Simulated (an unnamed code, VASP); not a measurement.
# Rb3Ag: VASP beside the unnamed code

The input INCAR:

```
SYSTEM = Rb3Ag
ALGO = Normal
EDIFF = 1E-7
ENCUT = 520
GGA = PE
ISIF = 2
ISMEAR = 0
LASPH = .True.
LCHARG = .False.
LREAL = .False.
LWAVE = .False.
NBANDS = 27
NELM = 60
PREC = Accurate
SIGMA = 0.1
```

File KPOINTS:

```
k-points
0
Gamma
  6 6 2
  0 0 0
```

File POSCAR:

```
Rb3Ag
1.0
    5.0149774000      0.0000000000      0.0000000000
   -2.5074887000      4.3430978000      0.0000000000
    0.0000000000      0.0000000000     12.9130901000
Rb Ag
3 1
Direct
    0.6666667000      0.3333333000      0.8279310000
    0.6666667000      0.3333333000      0.1720690000
    0.3333333000      0.6666667000      0.5000000000
    0.0000000000      0.0000000000      0.0000000000
```

Input for the unnamed code:

```yaml
crystal:
  lattice:
    - [5.0149774, 0.0, 0.0]
    - [-2.5074887, 4.3430978, 0.0]
    - [0.0, 0.0, 12.9130901]
  atoms:
    - { symbol: Rb, position: [0.6666667, 0.3333333, 0.827931] }
    - { symbol: Rb, position: [0.6666667, 0.3333333, 0.172069] }
    - { symbol: Rb, position: [0.3333333, 0.6666667, 0.5] }
    - { symbol: Ag, position: [0.0, 0.0, 0.0] }
basis:
  ecutwfc: 420
kpoints:
  mp_grid: { grid: [6, 6, 2] }
hamiltonian:
  xc: pbe
scf:
  occupations: { method: gaussian, width: 0.1 }
  lower_state_search: "off"
output:
  forces: true
  stress: true
  eigenvalues: true
```

Alike in both runs: task single point; functional PBE; k mesh 6 × 6 × 2; occupations gaussian, width 0.1 eV; no spin polarisation.

```csv
,VASP,unnamed code
version,VASP 6.6.1,unnamed code
potentials or method,"VASP PAW PBE potentials, release 64 (Rb_sv, Ag)","scalar-relativistic, plane waves, PAW"
plane-wave cutoff (eV),520,420
valence electrons in the cell,38,46
```

VASP gave:

```
gap on the k mesh at the Fermi level (eV)                     : none
pressure (GPa)                                                : 0.0
traceless stress, the component that is largest in VASP (GPa) : -0.12
rms of the force components (eV/Å)                            : 0.003
```

Task: Estimate the unnamed code's values.

Result: gap on the k mesh at the Fermi level (eV): none; pressure (GPa): 0.0; traceless stress, the component that is largest in VASP (GPa): -0.12; rms of the force components (eV/Å): 0.004.

Atom by atom the forces differ by 0.001 eV/Å (rms over components). A gap of «none» marks a metal or a gap that the smearing closes. VASP's potentials hold 38 valence electrons a cell and the unnamed code's 46, so a difference there can come from the potentials and not from the codes.

Time and hardware:

|  | VASP | unnamed code |
| --- | --- | --- |
| wall time | not given | 8.5 s |
| run on | 1 core | 1 thread |
| processor | virtual AMD Turin | Intel Xeon Platinum 8259CL (Skylake/Cascade Lake) |
| launch command | `mpirun -np 1 vasp_std > vasp.out` | `dft run input.yaml --threads 1 --pin off --max-ram 3072MiB --backend cpu --events-out ev --progress --plain --runs-dir out` |

Each run was timed once on a host shared with other jobs, which can slow it. A time includes anything else that the run computed. The unnamed code was a development build.
